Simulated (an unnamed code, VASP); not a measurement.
## One calculation of Fe, two programs

```
Fe
1.0
    -1.37458    1.37458    1.37458
     1.37458   -1.37458    1.37458
     1.37458    1.37458   -1.37458
Fe
1
Direct
  0.00000 0.00000 0.00000
```

Alike in both runs: task relaxation of cell and atoms; functional LDA; k mesh 21 × 21 × 21; occupations fermi-dirac, width 0.05 eV; collinear spin.

```csv
,VASP,unnamed code
version,VASP 6.6.1,unnamed code
potentials or method,"VASP PAW LDA potentials, release 64 (Fe)","PAW with the unnamed code's default frozen-core files, scalar-relativistic"
plane-wave cutoff (eV),600,420
valence electrons in the cell,8,16
```

VASP gave:

```
net moment per atom (μB)                                                      : 1.96
size of the moment on the site where the two differ most (μB)                 : 1.93
relaxed volume (Å³/atom)                                                      : 10.37
relaxed length of the cell vector where the two differ most in proportion (Å) : 2.379
```

Estimate the unnamed code's values.

net moment per atom (μB): 2.01; size of the moment on the site where the two differ most (μB): 2.01; relaxed volume (Å³/atom): 10.41; relaxed length of the cell vector where the two differ most in proportion (Å): 2.383.

LDA's correlation is that of Perdew and Zunger in VASP and of Perdew and Wang (1992) in the unnamed code. Site moments also hang on the region over which each program counts them. VASP's potentials hold 8 valence electrons a cell and the unnamed code's 16, so a difference there can come from the potentials and not from the codes.

How long it took:

- unnamed code: 21 s of wall time on 1 thread of an Arm Neoverse V2, started by `dft run input.yaml --threads 1 --pin off --max-ram 3072MiB --backend cpu --events-out ev --progress --plain --runs-dir out`.

Each run was timed once on a host shared with other jobs, which can slow it. The unnamed code's time covers its whole relaxation, of 4 steps. The unnamed code was a development build. These times show the scale of the cost.
